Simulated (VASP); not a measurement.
# HfO2 in VASP: a series of runs

HfO2 is run at these levels: PBE+D3(BJ); tasks: single point.

All numbers are computed with VASP 6.6.1; they aren't measurements. Logs are shortened: lines on timing, memory, paths and dates and some standing lists are left out, and cuts for length are marked.

**1. The cell of the first run**

The cell holds a slab with vacuum, 3 atoms: a = 3.308 Å, b = 3.308 Å, c = 32.000 Å, α = 90.00°, β = 90.00°, γ = 120.00°.

**2. Single point, PBE+D3(BJ) (biaxial strain +0.020, then relaxed in part)**

The input, INCAR:

```
PREC = Accurate
ENCUT = 520
EDIFF = 1E-6
ISMEAR = 0
SIGMA = 0.02
LREAL = False
LASPH = True
NELM = 120
ALGO = Normal
ISIF = 2
LWAVE = False
LCHARG = False
LDIPOL = True
IDIPOL = 3
DIPOL = 0.5 0.5 0.500
GGA = PE
IVDW = 12
NBANDS = 18
GGA_COMPAT = False
NELMDL = -8
```

The input, KPOINTS:

```
regular mesh
0
Gamma
  9 9 1
```

The input, POSCAR:

```
HfO2
1.0
    3.3075014379      0.0000000000      0.0000000000
   -1.6537507190      2.8643802683      0.0000000000
    0.0000000000      0.0000000000     32.0000000000
Hf O
1 2
Direct
    0.0000000000      0.0000000000      0.5000000000
    0.3333333333      0.6666666667      0.5294693582
    0.6666666667      0.3333333333      0.4705306418
```

Potentials or basis: VASP PAW PBE potentials, release 64 (Hf_pv, O).

The run is started by

```sh
$ cat potpaw_PBE.64/Hf_pv/POTCAR potpaw_PBE.64/O/POTCAR > POTCAR
$ mpirun -np 1 vasp_std > vasp.out
```

OUTCAR:

```text
PREC = Accurate
   ENCUT = 520
   EDIFF = 1E-6
   ISMEAR = 0
   LREAL = False
   LASPH = True
   NELM = 120
   ISIF = 2
   GGA = PE
   IVDW = 12
   NELMDL = -8
 IVDW          = 12

 ion  position               nearest neighbor table
   1  0.000  0.000  0.500-   2 2.13   3 2.13   3 2.13   2 2.13   3 2.13   2 2.13
   2  0.333  0.667  0.529-   1 2.13   1 2.13   1 2.13
   3  0.667  0.333  0.471-   1 2.13   1 2.13   1 2.13

  LATTYP: Found a hexagonal cell.
 ALAT       =     3.3075014379
 C/A-ratio  =     9.6749768975

  Lattice vectors:

 A1 = (   3.3075014379,   0.0000000000,   0.0000000000)
 A2 = (  -1.6537507190,   2.8643802683,   0.0000000000)
 A3 = (   0.0000000000,   0.0000000000,  32.0000000000)

Analysis of symmetry for initial positions (statically):
=====================================================================
 Subroutine PRICEL returns:
 Original cell was already a primitive cell.

 Routine SETGRP: Setting up the symmetry group for a
 hexagonal supercell.

 Subroutine GETGRP returns: Found 12 space group operations
 (whereof 12 operations were pure point group operations)
 out of a pool of 24 trial point group operations.

The static configuration has the point symmetry D_3d.

Analysis of symmetry for dynamics (positions and initial velocities):
=====================================================================
 Subroutine PRICEL returns:
 Original cell was already a primitive cell.

 Routine SETGRP: Setting up the symmetry group for a
 hexagonal supercell.

 Subroutine GETGRP returns: Found 12 space group operations
 (whereof 12 operations were pure point group operations)
 out of a pool of 24 trial point group operations.

The dynamic configuration has the point symmetry D_3d.

 Subroutine INISYM returns: Found 12 space group operations
 (whereof 12 operations are pure point group operations),
 and found     1 'primitive' translations

----------------------------------------------------------------------------------------

                                     Primitive cell

  volume of cell :     303.1661

  direct lattice vectors                    reciprocal lattice vectors
     3.307501438  0.000000000  0.000000000     0.302343028  0.174557829  0.000000000
    -1.653750719  2.864380268  0.000000000     0.000000000  0.349115657  0.000000000
     0.000000000  0.000000000 32.000000000     0.000000000  0.000000000  0.031250000

  length of vectors
     3.307501438  3.307501438 32.000000000     0.349115657  0.349115657  0.031250000

  position of ions in fractional coordinates (direct lattice)
[... 74 lines left out ...]
   ISIF   =      2    stress and relaxation
   ISYM   =      2    0-nonsym 1-usesym 2-fastsym
   POTIM  = 0.5000    time-step for ionic-motion
   TEBEG  =    0.0;   TEEND  =   0.0 temperature during run
   PSTRESS=    0.0 pullay stress
   NELECT =      22.0000    total number of electrons
   NUPDOWN=      -1.0000    fix difference up-down
   EMIN   =  10.00;   EMAX   =-10.00  energy-range for DOS
   EFERMI =   0.00;   METHOD = LEGACY
   ISMEAR =     0;   SIGMA  =   0.02  broadening in eV -4-tet -1-fermi 0-gaus
   EFERMI_NEDOS =   21; number of points for ismear=-14 and -15
   IALGO  =     38    algorithm
   IMIX   =      4    mixing-type and parameters
     AMIX     =   0.40;   BMIX     =  1.00
     AMIX_MAG =   1.60;   BMIX_MAG =  1.00
  volume/ion in A,a.u.               =     101.06       681.96
  Fermi-wavevector in a.u.,A,eV,Ry     =   0.682845  1.290390  6.344089  0.466277
  Thomas-Fermi vector in A             =   1.762037
   LORBIT       =      0    0 simple, 1 ext, 2 COOP (PROOUT), +10 PAW based schemes
   GGA     = PE    functional components
   LHFCALC =     F    Hartree Fock is set to
   AEXX    =    0.0000 exact exchange contribution
   IVDW    =    12    specifies the selected vdW correction
   LEPSILON=     F    determine dielectric tensor
   LRPA    =     F    only Hartree local field effects (RPA)
 non-spin polarized calculation
 Gauss-broadening in eV      SIGMA  =   0.02
  energy-cutoff  :      520.00
  volume of cell :      303.17
 maximum number of plane-waves:      8200
 NGX is ok and might be reduce to    28
   NGX = 13   NGY = 13   NGZ =119

 number of electron      21.9999994 magnetization

 dipolmoment           0.000000      0.000000     -0.000000 electrons x Angstroem

 Free energy of the ion-electron system (eV)
  ---------------------------------------------------
  ext. energy  EPLUGINS =         0.00000000
  ---------------------------------------------------
  free energy    TOTEN  =       -29.78886178 eV

  energy without entropy =      -29.78886178  energy(sigma->0) =      -29.78886178

 E-fermi :  -6.3837     XC(G=0):  -1.7273

 val. band max:       -6.5188090594   @ k =   0.2222   0.1111   0.0000
 cond. band min:      -1.7377061466   @ k =   0.3333   0.3333   0.0000
 fundamental gap:      4.7811029127
 Fermi energy:        -6.3836728762

 k-point     1 :       0.0000    0.0000    0.0000
  band No.  band energies     occupation
      1     -35.7959      2.00000
      2     -35.3510      2.00000
      3     -35.3510      2.00000
      4     -23.5050      2.00000
      5     -21.7091      2.00000
      6     -10.0771      2.00000
[... 229 lines left out ...]
      5     -22.2214      2.00000
      6      -9.4722      2.00000
[... 10 lines left out ...]
     17       5.0659      0.00000
     18       5.9296      0.00000

------------------------ aborting loop because EDIFF is reached ----------------------------------------

 vacuum level on the upper side and lower side of the slab       (xc-potential included)        -0.007        -0.007

 Edisp (eV)   -0.30794

 E8    (eV) :    -0.1390

  FORCE on cell =-STRESS in cart. coord.  units (eV):
  Direction    XX          YY          ZZ          XY          YZ          ZX
  --------------------------------------------------------------------------------------
  -------------------------------------------------------------------------------------
  Total      -2.96186    -2.96186    -0.39004     0.00000     0.00000     0.00000
  in kB     -15.65287   -15.65287    -2.06130     0.00000     0.00000     0.00000
  external pressure =      -11.12 kB  Pullay stress =        0.00 kB

 VOLUME and BASIS-vectors are now :
 -----------------------------------------------------------------------------
  energy-cutoff  :      520.00
  volume of cell :      303.17
      direct lattice vectors                 reciprocal lattice vectors
     3.307501438  0.000000000  0.000000000     0.302343028  0.174557829  0.000000000
    -1.653750719  2.864380268  0.000000000     0.000000000  0.349115657  0.000000000
     0.000000000  0.000000000 32.000000000     0.000000000  0.000000000  0.031250000

 POSITION                                       TOTAL-FORCE (eV/Angst)
 -----------------------------------------------------------------------------------
      0.00000      0.00000     16.00000        -0.000000      0.000000     -0.000000
     -0.00000      1.90959     16.94302         0.000000     -0.000000     -0.181677
      1.65375      0.95479     15.05698        -0.000000      0.000000      0.181677
 -----------------------------------------------------------------------------------
    total drift:                                0.000000      0.000000      0.000000

  FREE ENERGIE OF THE ION-ELECTRON SYSTEM (eV)
  ---------------------------------------------------
  free  energy   TOTEN  =       -30.0968017158 eV

  energy  without entropy=      -30.0968017158  energy(sigma->0) =      -30.09680172

 vacuum level on the upper side and lower side of the slab         1.198         1.198
```

It took 2.3 min on 1 thread of Intel Xeon 8481C, shared host; peak memory 0.48 GiB.

Results:

| Quantity | Value |
| --- | --- |
| Free energy | -30.0968 eV |
| Largest force | 0.182 eV/Å |
| Band gap on the k mesh | 4.78 eV (least direct gap 5.02 eV) |
| Dispersion energy per atom | -0.103 eV |

Forces on the atoms (eV/Å):
```
Hf   0.000  0.000  0.000
O    0.000  0.000 -0.182
O    0.000  0.000  0.182
```

Caveat: the cell differs from its parent crystal (biaxial strain +0.020, then relaxed in part); spin-orbit coupling is left out, which moves the levels of the heavy elements.

**3. Single point, PBE+D3(BJ)**

This run uses another cell than the first one.

Edit INCAR of step 2 so:

```diff
@@ -4,3 +4,3 @@
 ISMEAR = 0
-SIGMA = 0.02
+SIGMA = 0.1
 LREAL = False
```

The input, KPOINTS:

```
Automatic mesh
0
Gamma
  9 9 1
```

The input, POSCAR:

```
HfO2
1.0
    3.2425800000      0.0000000000      0.0000000000
   -1.6212900000      2.8081566538      0.0000000000
    0.0000000000      0.0000000000     32.0000000000
Hf O
1 2
Direct
    0.0000000000      0.0000000000      0.5000000000
    0.3333333333      0.6666666667      0.5429723452
    0.6666666667      0.3333333333      0.4570276548
```

Potentials or basis: VASP PAW PBE potentials, release 64 (Hf_pv, O).

The run is started by

```sh
$ cat potpaw_PBE.64/Hf_pv/POTCAR potpaw_PBE.64/O/POTCAR > POTCAR
$ mpirun -np 1 vasp_std > vasp.out
```

Run time: 2.8 min. Hardware: 1 thread of Intel Xeon 8481C, shared host; peak memory 0.4 GiB.

It converged, with:

| Item | Value |
| --- | --- |
| Free energy | -27.6986 eV |
| Largest force | 5.299 eV/Å |
| Band gap on the k mesh | 2.51 eV (least direct gap 2.93 eV) |
| Dispersion energy per atom | -0.102 eV |

Forces in eV/Å, atoms in the order of the input:
```
Hf   0.000  0.000  0.000
O    0.000  0.000 -5.299
O    0.000  0.000  5.299
```

Levels at points of the mesh, in eV from the valence-band top:
```
           k point  band 8  band 9  band 10  band 11  band 12  band 13  band 14  band 15
(0.00, 0.00, 0.00)   -1.69   -0.48     0.00     0.00     3.93     3.98     3.98     5.00
```

Caveat: spin-orbit coupling is left out, which moves the levels of the heavy elements.

**4. Single point, PBE+D3(BJ) (biaxial strain -0.040, then relaxed in part)**

The input, INCAR:

```
PREC     = Accurate       # precision mode
ENCUT    = 520            # plane-wave cutoff, eV
EDIFF    = 1E-6           # SCF threshold, eV
ISMEAR   = 0              # smearing method
SIGMA    = 0.02           # smearing width, eV
LREAL    = False          # projectors in reciprocal space
LASPH    = True           # aspherical terms in the spheres
NELM     = 120            # most SCF steps
ALGO     = Normal         # electronic algorithm
ISIF     = 2              # what is computed and relaxed
LWAVE    = False          # write WAVECAR
LCHARG   = True           # write CHGCAR
LDIPOL   = True         
IDIPOL   = 3            
DIPOL    = 0.5 0.5 0.500
GGA      = PE             # functional
IVDW     = 12             # dispersion correction
LELF     = True           # ELF
LVHAR    = True         
LVACPOTAV= True         
NBANDS   = 18             # bands
GGA_COMPAT= False        
NELMDL   = -8
```

The input, KPOINTS:

```
regular mesh
0
Gamma
  9 9 1
```

The input, POSCAR:

```
HfO2
1.0
    3.1129425298      0.0000000000      0.0000000000
   -1.5564712649      2.6958873114      0.0000000000
    0.0000000000      0.0000000000     32.0000000000
Hf O
1 2
Direct
    0.0000000000      0.0000000000      0.5000000000
    0.3333333333      0.6666666667      0.5323377842
    0.6666666667      0.3333333333      0.4676622158
```

The run is started by

```sh
$ cat potpaw_PBE.64/Hf_pv/POTCAR potpaw_PBE.64/O/POTCAR > POTCAR
$ mpirun -np 1 vasp_std > vasp.out
```

It took 1.9 min on 1 thread of Intel Xeon (Emerald Rapids), shared host; peak memory 0.39 GiB.

It converged, with:

```
Free energy                            : -29.9924 eV
Largest force                          : 0.227 eV/Å
Band gap on the k mesh                 : 4.76 eV (least direct gap 5.07 eV)
Dispersion energy per atom             : -0.116 eV
Ionisation potential of the upper face : 8.35 eV
```

Forces on the atoms (eV/Å):
```
Hf   0.000  0.000  0.000
O    0.000  0.000 -0.227
O    0.000  0.000  0.227
```

Levels at points of the mesh, in eV from the valence-band top:
| k point | band 9 | band 10 | band 11 | band 12 | band 13 | band 14 |
| --- | --- | --- | --- | --- | --- | --- |
| (0.00, 0.00, 0.00) | -0.64 | -0.13 | -0.13 | 5.51 | 5.51 | 6.40 |

Caveat: the cell differs from its parent crystal (biaxial strain -0.040, then relaxed in part); spin-orbit coupling is left out, which moves the levels of the heavy elements.

**5. Overview**

```csv
cell,smearing,gap on the mesh (eV),largest force (eV/Å)
"a = 3.308, b = 3.308, c = 32.000 Å, angles 90.0, 90.0, 120.0°, 3 atoms, atomic positions A",gaussian 0.02 eV,4.78,0.18
"a = 3.243, b = 3.243, c = 32.000 Å, angles 90.0, 90.0, 120.0°, 3 atoms, atomic positions B",gaussian 0.1 eV,2.51,5.30
"a = 3.113, b = 3.113, c = 32.000 Å, angles 90.0, 90.0, 120.0°, 3 atoms, atomic positions C",gaussian 0.02 eV,4.76,0.23
```

Alike in all rows: task single point; level PBE+D3(BJ); potentials or basis VASP PAW PBE potentials, release 64 (Hf_pv, O); no spin polarisation; k mesh 9 × 9 × 1; cutoff (eV) 520.

Caveats: spin-orbit coupling is left out, which moves the levels of the heavy elements.

Absolute energies hang on the potentials; compare differences alone.
